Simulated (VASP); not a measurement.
# TaN (Fm-3m) in VASP: vibrations by perturbation theory with PBE

Aim: the vibrations by perturbation theory of TaN with PBE.

All numbers are computed with VASP 6.6.1; they aren't measurements. Logs are shortened: lines on timing, memory, paths and dates and some standing lists are left out, and cuts for length are marked.

## (1) The cell of the first run

Symmetry: Fm-3m, No. 225, cubic system. Conventional cell: a = 4.354 Å, b = 4.354 Å, c = 4.354 Å, α = 90.00°, β = 90.00°, γ = 90.00°. Within 2.9 Å of Ta (site symmetry m-3m) lie 6 N at 2.18 Å. Within 2.9 Å of N (site symmetry m-3m) lie 6 Ta at 2.18 Å.

## (2) Vibrations by perturbation theory, PBE

INCAR reads:

```
ALGO = Normal
EDIFF = 1E-8
ENCUT = 520
GGA = PE
IBRION = 8
ISIF = 2
ISMEAR = -1
LASPH = True
LCHARG = False
LREAL = False
LWAVE = False
NBANDS = 15
NELM = 80
NSW = 1
PREC = Accurate
SIGMA = 0.15
```

KPOINTS reads:

```
k-points
0
Gamma
  16 16 16
```

POSCAR reads:

```
TaN
1.0
    0.0000000000      2.1768975425      2.1768975425
    2.1768975425      0.0000000000      2.1768975425
    2.1768975425      2.1768975425      0.0000000000
Ta N
1 1
Direct
    0.5000000000      0.5000000000      0.5000000000
    0.0000000000      0.0000000000      0.0000000000
```

Potentials or basis: VASP PAW PBE potentials, release 64 (Ta_pv, N).

The run is started by

```sh
> cat potpaw_PBE.64/Ta_pv/POTCAR potpaw_PBE.64/N/POTCAR > POTCAR
> mpirun -np 1 vasp_std > vasp.out
```

OUTCAR:

```text
EDIFF = 1E-8
   ENCUT = 520
   GGA = PE
   IBRION = 8
   ISIF = 2
   ISMEAR = -1
   LASPH = True
   LREAL = False
   NELM = 80
   NSW = 1
   PREC = Accurate

 ion  position               nearest neighbor table
   1  0.500  0.500  0.500-   2 2.18   2 2.18   2 2.18   2 2.18   2 2.18   2 2.18
   2  0.000  0.000  0.000-   1 2.18   1 2.18   1 2.18   1 2.18   1 2.18   1 2.18

  LATTYP: Found a face centered cubic cell.
 ALAT       =     4.3537950850

  Lattice vectors:

 A1 = (   0.0000000000,   2.1768975425,   2.1768975425)
 A2 = (   2.1768975425,   0.0000000000,   2.1768975425)
 A3 = (   2.1768975425,   2.1768975425,   0.0000000000)

Analysis of symmetry for initial positions (statically):
=====================================================================
 Subroutine PRICEL returns:
 Original cell was already a primitive cell.

 Routine SETGRP: Setting up the symmetry group for a
 face centered cubic supercell.

 Subroutine GETGRP returns: Found 48 space group operations
 (whereof 48 operations were pure point group operations)
 out of a pool of 48 trial point group operations.

The static configuration has the point symmetry O_h .

Analysis of symmetry for dynamics (positions and initial velocities):
=====================================================================
 Subroutine PRICEL returns:
 Original cell was already a primitive cell.

 Routine SETGRP: Setting up the symmetry group for a
 face centered cubic supercell.

 Subroutine GETGRP returns: Found 48 space group operations
 (whereof 48 operations were pure point group operations)
 out of a pool of 48 trial point group operations.

The dynamic configuration has the point symmetry O_h .

 Subroutine INISYM returns: Found 48 space group operations
 (whereof 48 operations are pure point group operations),
 and found     1 'primitive' translations

----------------------------------------------------------------------------------------

                                     Primitive cell

  volume of cell :      20.6321

  direct lattice vectors                    reciprocal lattice vectors
     0.000000000  2.176897542  2.176897542    -0.229684673  0.229684673  0.229684673
     2.176897542  0.000000000  2.176897542     0.229684673 -0.229684673  0.229684673
     2.176897542  2.176897542  0.000000000     0.229684673  0.229684673 -0.229684673

  length of vectors
     3.078598029  3.078598029  3.078598029     0.397825523  0.397825523  0.397825523

  position of ions in fractional coordinates (direct lattice)
     0.500000000  0.500000000  0.500000000
     0.000000000  0.000000000  0.000000000

  ion indices of the primitive-cell ions
   primitive index   ion index
                 1           1
                 2           2

----------------------------------------------------------------------------------------

 KPOINTS: k-points

Automatic generation of k-mesh.
 Grid dimensions read from file:
 generate k-points for:   16   16   16

 Generating k-lattice:

  Cartesian coordinates                     Fractional coordinates (reciprocal lattice)
    -0.014355292  0.014355292  0.014355292     0.062500000  0.000000000  0.000000000
     0.014355292 -0.014355292  0.014355292     0.000000000  0.062500000  0.000000000
     0.014355292  0.014355292 -0.014355292     0.000000000  0.000000000  0.062500000

  Length of vectors
     0.024864095  0.024864095  0.024864095

  Shift w.r.t. Gamma in fractional coordinates (k-lattice)
     0.000000000  0.000000000  0.000000000

 Subroutine IBZKPT returns following result:
 ===========================================

 Found    145 irreducible k-points:

 Following reciprocal coordinates:
            Coordinates               Weight
  0.000000  0.000000  0.000000      1.000000
  0.062500  0.000000  0.000000      8.000000
  0.125000  0.000000  0.000000      8.000000
  0.187500  0.000000  0.000000      8.000000
  0.250000  0.000000  0.000000      8.000000
  0.312500  0.000000  0.000000      8.000000
[... 16 lines left out ...]
 -0.125000  0.062500  0.000000     24.000000
 -0.062500  0.062500  0.000000     12.000000
 [... further k-points ...]
   k-points           NKPTS =    145   k-points in BZ     NKDIM =    145   number of bands    NBANDS=     15
   number of dos      NEDOS =    301   number of ions     NIONS =      2
   total plane-waves  NPLWV =  13824
   dimension x,y,z NGX =    24 NGY =   24 NGZ =   24
   dimension x,y,z NGXF=    48 NGYF=   48 NGZF=   48
   ions per type =               1   1
   NGX,Y,Z   is equivalent  to a cutoff of  12.96, 12.96, 12.96 a.u.
   NGXF,Y,Z  is equivalent  to a cutoff of  25.92, 25.92, 25.92 a.u.
 SYSTEM =  unknown system
   PREC   = accura    normal or accurate (medium, high low for compatibility)
   ISTART =      0    job   : 0-new  1-cont  2-samecut
   ICHARG =      2    charge: 1-file 2-atom 10-const
   ISPIN  =      1    spin polarized calculation?
   LNONCOLLINEAR =      F non collinear calculations
   LSORBIT =      F    spin-orbit coupling
   LASPH  =      T    aspherical Exc in radial PAW
   ENCUT  =  520.0 eV  38.22 Ry    6.18 a.u.   5.72  5.72  5.72*2*pi/ulx,y,z
   NELM   =     80;   NELMIN=  2; NELMDL= -5     # of ELM steps
   EDIFF  = 0.1E-07   stopping-criterion for ELM
   LREAL  =      F    real-space projection
   EDIFFG = 0.1E-06   stopping-criterion for IOM
   NSW    =      1    number of steps for IOM
   IBRION =      8    ionic relax: 0-MD 1-quasi-New 2-CG
   NFREE  =      0    steps in history (QN), initial steepest desc. (CG)
   ISIF   =      2    stress and relaxation
   ISYM   =      2    0-nonsym 1-usesym 2-fastsym
   POTIM  = 0.5000    time-step for ionic-motion
   TEBEG  =    0.0;   TEEND  =   0.0 temperature during run
   PSTRESS=    0.0 pullay stress
   NELECT =      16.0000    total number of electrons
   NUPDOWN=      -1.0000    fix difference up-down
   EMIN   =  10.00;   EMAX   =-10.00  energy-range for DOS
   EFERMI =   0.00;   METHOD = LEGACY
   ISMEAR =    -1;   SIGMA  =   0.15  broadening in eV -4-tet -1-fermi 0-gaus
   EFERMI_NEDOS =   21; number of points for ismear=-14 and -15
   IALGO  =     38    algorithm
   IMIX   =      4    mixing-type and parameters
     AMIX     =   0.40;   BMIX     =  1.00
     AMIX_MAG =   1.60;   BMIX_MAG =  1.00
  volume/ion in A,a.u.               =      10.32        69.62
  Fermi-wavevector in a.u.,A,eV,Ry     =   1.504066  2.842272 30.779289  2.262214
  Thomas-Fermi vector in A             =   2.615094
   LORBIT       =      0    0 simple, 1 ext, 2 COOP (PROOUT), +10 PAW based schemes
   GGA     = PE    functional components
   LHFCALC =     F    Hartree Fock is set to
   AEXX    =    0.0000 exact exchange contribution
   IVDW    =     0    specifies the selected vdW correction
   LEPSILON=     F    determine dielectric tensor
   LRPA    =     F    only Hartree local field effects (RPA)
 non-spin polarized calculation
  energy-cutoff  :      520.00
  volume of cell :       20.63
 maximum number of plane-waves:       568
   NGX = 11   NGY = 11   NGZ = 11

--------------------------------------- Ionic step        1  -------------------------------------------

 number of electron      15.9999999 magnetization

 Free energy of the ion-electron system (eV)
  ---------------------------------------------------
  ext. energy  EPLUGINS =         0.00000000
  ---------------------------------------------------
  free energy    TOTEN  =       -21.80695473 eV

  energy without entropy =      -21.74735363  energy(sigma->0) =      -21.77715418

 E-fermi :   9.8886     XC(G=0): -13.6054

 val. band max:        9.8725636072   @ k =  -0.3125   0.3750   0.1875
 cond. band min:       9.8891488603   @ k =  -0.3125   0.3125   0.1250
 fundamental gap:      0.0165852530
 Fermi energy:         9.8886494655

 k-point     1 :       0.0000    0.0000    0.0000
  band No.  band energies     occupation
      1     -25.8215      2.00000
      2     -25.8215      2.00000
      3     -25.8215      2.00000
      4      -9.2233      2.00000
      5       5.9765      2.00000
      6       5.9765      2.00000
      7       5.9765      2.00000
      8       7.7033      2.00000
      9       7.7033      2.00000
     10       7.7033      2.00000
     11       9.9661      0.74738
     12       9.9661      0.74738
     13      11.6749      0.00001
     14      19.3091      0.00000
[... 401 lines left out ...]
      2     -25.8462      2.00000
      3     -25.8238      2.00000
      4      -8.9597      2.00000
      5       4.7433      2.00000
      6       5.0541      2.00000
      7       5.4104      2.00000
      8       7.8841      2.00000
      9       8.1108      1.99999
     10       8.4369      1.99987
     11      10.4155      0.05792
     12      11.2960      0.00017
     13      12.4719      0.00000
     14      20.1050      0.00000
     15      22.3307      0.00000

 [... further k-points ...]
[... 5 lines left out ...]
  --------------------------------------------------------------------------------------
  -------------------------------------------------------------------------------------
  Total        2.1875864      2.1875864      2.1875864      0.0000000      0.0000000      0.0000000
  in kB      169.8759241    169.8759241    169.8759241      0.0000000      0.0000000      0.0000000
  external PRESSURE =     169.8759241 kB  Pullay stress =       0.0000000 kB

 VOLUME and BASIS-vectors are now :
 -----------------------------------------------------------------------------
  energy-cutoff  :      520.00
  volume of cell :       20.63
      direct lattice vectors                 reciprocal lattice vectors
     0.000000000  2.176897542  2.176897542    -0.229684673  0.229684673  0.229684673
     2.176897542  0.000000000  2.176897542     0.229684673 -0.229684673  0.229684673
     2.176897542  2.176897542  0.000000000     0.229684673  0.229684673 -0.229684673

 POSITION                                       TOTAL-FORCE (eV/Angst)
 -----------------------------------------------------------------------------------
      2.17690      2.17690      2.17690        -0.000000     -0.000000      0.000000
      0.00000      0.00000      0.00000         0.000000      0.000000     -0.000000
 -----------------------------------------------------------------------------------
    total drift:                                0.000000     -0.000000     -0.000000

  FREE ENERGIE OF THE ION-ELECTRON SYSTEM (eV)
  ---------------------------------------------------
  free  energy   TOTEN  =       -21.8069547282 eV

  energy  without entropy=      -21.7473536276  energy(sigma->0) =      -21.77715418

[... ionic steps 2 to 3 ...]

--------------------------------------- Ionic step        4  -------------------------------------------

------------------------ aborting loop because EDIFF is reached ----------------------------------------

[... ionic steps 5 to 6 ...]

--------------------------------------- Ionic step        7  -------------------------------------------

 Free energy of the ion-electron system (eV)
  ---------------------------------------------------
  ---------------------------------------------------
  free energy    TOTEN  =        -0.23590888 eV

  energy without entropy =       -0.23590888

------------------------ aborting loop because EDIFF is reached ----------------------------------------

 INTERNAL STRAIN TENSOR  FOR ION    2  DIRECTION 1   (eV/Angst):
 -----------------------------------------------------------------------------
     0.04369  0.00000 -0.00000
    -0.00000 -0.01998 -0.00000
     0.00000 -0.00000 -0.01998

 INTERNAL STRAIN TENSOR FOR ION    2 for displacements in x,y,z  (eV/Angst):
          X           Y           Z          XY          YZ          ZX
  --------------------------------------------------------------------------------
  x     0.00000     0.00000     0.00000     0.00000     0.00000     0.00000
  y     0.00000     0.00000     0.00000     0.00000     0.00000     0.00000
  z     0.00000     0.00000     0.00000     0.00000     0.00000     0.00000

 SECOND DERIVATIVES (NOT SYMMETRIZED)
 ------------------------------------
               1X          1Y          1Z          2X          2Y          2Z
  1X    -9.219502    0.000000    0.000000    9.219502    0.000000    0.000000
  1Y     0.000000   -9.219502    0.000000    0.000000    9.219502    0.000000
  1Z     0.000000    0.000000   -9.219502    0.000000    0.000000    9.219502
  2X     9.222899    0.000000    0.000000   -9.222899    0.000000    0.000000
  2Y     0.000000    9.222899    0.000000    0.000000   -9.222899    0.000000
  2Z     0.000000    0.000000    9.222899    0.000000    0.000000   -9.222899

 Eigenvectors and eigenvalues of the dynamical matrix
 ----------------------------------------------------

   1 f  =   13.169910 THz    82.748983 2PiTHz  439.300902 cm-1    54.466346 meV
             X         Y         Z           dx          dy          dz
      2.176898  2.176898  2.176898     0.000000    0.267944    0.000000
      0.000000  0.000000  0.000000     0.000000   -0.963434    0.000000
[... 21 lines left out ...]
   6 f/i=    0.000626 THz     0.003935 2PiTHz    0.020891 cm-1     0.002590 meV
             X         Y         Z           dx          dy          dz
      2.176898  2.176898  2.176898     0.000000   -0.963434    0.000000
      0.000000  0.000000  0.000000     0.000000   -0.267944    0.000000

--------------------------------------------------------------------------------------------------------

 ELASTIC MODULI CONTR FROM IONIC RELAXATION (kBar)
 Direction    XX          YY          ZZ          XY          YZ          ZX
 --------------------------------------------------------------------------------
 XX           0.0000      0.0000      0.0000      0.0000      0.0000      0.0000
 YY           0.0000      0.0000      0.0000      0.0000      0.0000      0.0000
 ZZ           0.0000      0.0000      0.0000      0.0000      0.0000      0.0000
 XY           0.0000      0.0000      0.0000      0.0000      0.0000      0.0000
 YZ           0.0000      0.0000      0.0000      0.0000      0.0000      0.0000
 ZX           0.0000      0.0000      0.0000      0.0000      0.0000      0.0000
 --------------------------------------------------------------------------------
```

Run time: 3.7 min. Hardware: 1 thread of Oxide Virtual Turin-like, shared host; peak memory 0.32 GiB.

Results:

```yaml
Highest_phonon_frequency_at_Γ: 439 cm⁻¹
```

Phonon frequencies in cm⁻¹ (negative: imaginary):
```csv
q point,frequencies
"(0.000, 0.000, 0.000)",0 0 0 439 439 439
```

Caveat: the cell stands under pressure or tension, which shifts response properties; spin-orbit coupling is left out, which moves the levels of the heavy elements.
